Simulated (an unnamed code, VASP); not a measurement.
Two plane-wave programs on SrTe

File POSCAR:

```
SrTe
1.0
    0.0367516738      3.7615834754      3.7615834754
    3.7615834754      0.0367516738      3.7615834754
    3.7615834754      3.7615834754      0.0367516738
Sr Te
1 1
Direct
    0.0010555749      0.0010555749      0.0010555749
    0.2489444251      0.2489444251      0.2489444251
```

INCAR.step1

```
PREC = Accurate ; ENCUT = 520
EDIFF = 1E-5 ; ISMEAR = 0
SIGMA = 0.01 ; LREAL = F
LASPH = T ; NELM = 100
ALGO = Normal ; ISIF = 2
LWAVE = T ; GGA = PE
NBANDS = 15
```

Contents of INCAR.step2:

```
PREC = Accurate ; ENCUT = 520
EDIFF = 1E-6 ; ISMEAR = 0
SIGMA = 0.01 ; LREAL = F
LASPH = T ; NELM = 100
ALGO = Normal ; ISIF = 2
LWAVE = F ; LCHARG = T
GGA = PE ; LHFCALC = T
HFSCREEN = 0.2079 ; PRECFOCK = Normal
LELF = T ; LVHAR = T
ISTART = 1 ; NBANDS = 15
```

KPOINTS

```
regular mesh
0
Gamma
  4 4 4
```

Input for the unnamed code:

```yaml
crystal:
  lattice:
    - [0.0367516738, 3.7615834754, 3.7615834754]
    - [3.7615834754, 0.0367516738, 3.7615834754]
    - [3.7615834754, 3.7615834754, 0.0367516738]
  atoms:
    - { symbol: Sr, position: [0.0010555749, 0.0010555749, 0.0010555749] }
    - { symbol: Te, position: [0.2489444251, 0.2489444251, 0.2489444251] }
kpoints:
  mp_grid: { grid: [4, 4, 4] }
  band_path:
    path:
      - [0.0, 0.0, 0.0]
      - [-0.5, -0.5, 0.0]
      - [-0.375, -0.375, 0.25]
      - [-0.375, 0.0, 0.375]
      - [0.0, 0.0, 0.5]
      - [-0.5, -0.25, 0.25]
    npoints: 1
hamiltonian:
  xc: hse06
scf:
  occupations: { method: fixed }
  n_extra_bands: 4
output:
  forces: true
  stress: true
  eigenvalues: true
```

Change from the starting cell: shear_111 strain +1.5%.

Alike in both runs: task single point; functional HSE06; k mesh 4 × 4 × 4; no spin polarisation.

```csv
,VASP,unnamed code
version,VASP 6.6.1,unnamed code
potentials or method,"VASP PAW PBE potentials, release 64 (Sr_sv, Te)","plane waves, PAW"
plane-wave cutoff (eV),520,420
occupations,"gaussian, width 0.01 eV",fixed
valence electrons in the cell,16,26
```

VASP gave:

| Property | Result |
| --- | --- |
| gap on the k mesh at the Fermi level (eV) | 3.48 |
| pressure (GPa) | -0.3 |
| traceless stress, the component that is largest in VASP (GPa) | -0.06 |

Estimate the unnamed code's values.

gap on the k mesh at the Fermi level (eV): 3.51; pressure (GPa): -0.3; traceless stress, the component that is largest in VASP (GPa): -0.06.

VASP's potentials hold 16 valence electrons a cell and the unnamed code's 26, so a difference there can come from the potentials and not from the codes. The unnamed code's warnings: stress exchange threshold loose, stress scf threshold loose.

Spin-orbit coupling is off throughout.
